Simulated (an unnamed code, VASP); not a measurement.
TiO2: VASP beside the unnamed code

```
Ti O
1.0
    -4.35076    4.35076    1.88756
     4.35076   -4.35076    1.88756
     4.35076    4.35076   -1.88756
Ti O
4 8
Cartesian
  4.3259 -1.8075 1.8876
  2.5433 0.0248 0.0000
  1.8075 4.3259 1.8876
  0.0248 6.1582 0.0000
  3.0387 -0.0099 1.8876
  1.3888 1.4067 0.0000
  4.3409 1.3121 0.0000
  7.2948 1.3888 0.0000
  -2.9441 2.9620 1.8876
  0.0099 3.0387 1.8876
  2.9620 2.9441 1.8876
  1.3121 4.3606 0.0000
```

Alike in both runs: task single point; functional PBE; k mesh 6 × 6 × 6; occupations fermi-dirac, width 0.05 eV; no spin polarisation.

```csv
,VASP,unnamed code
version,VASP 6.6.1,unnamed code
potentials or method,"VASP PAW PBE potentials, release 64 (Ti_sv, O)",unnamed-code PAW
plane-wave cutoff (eV),520,420
valence electrons in the cell,96,96
```

|  | VASP | unnamed code | unnamed code less VASP |
| --- | --- | --- | --- |
| gap on the k mesh at the Fermi level (eV) | 1.62 | 1.64 | +0.019 |
| least direct gap on the mesh (eV) | 2.31 | 2.33 | +0.018 |
| pressure (GPa) | 3.8 | 3.2 | -0.60 |
| traceless stress, the component that is largest in VASP (GPa) | 0.13 | 0.24 | +0.117 |
| rms of the force components (eV/Å) | 0.049 | 0.074 | +0.0247 |

Atom by atom the forces differ by 0.028 eV/Å (rms over components).

Cost of the runs:

- unnamed code: 8.1 s of wall time on 4 threads of an Arm Neoverse V1, started by `dft run input.yaml --threads 4 --pin off --max-ram 11264MiB --backend cpu --events-out ev --progress --plain --runs-dir out`.

Each time is that of a single run on a host shared with other jobs, which can slow it. A run may also have computed things that aren't shown. The unnamed code was a development build. These times show the scale of the cost.
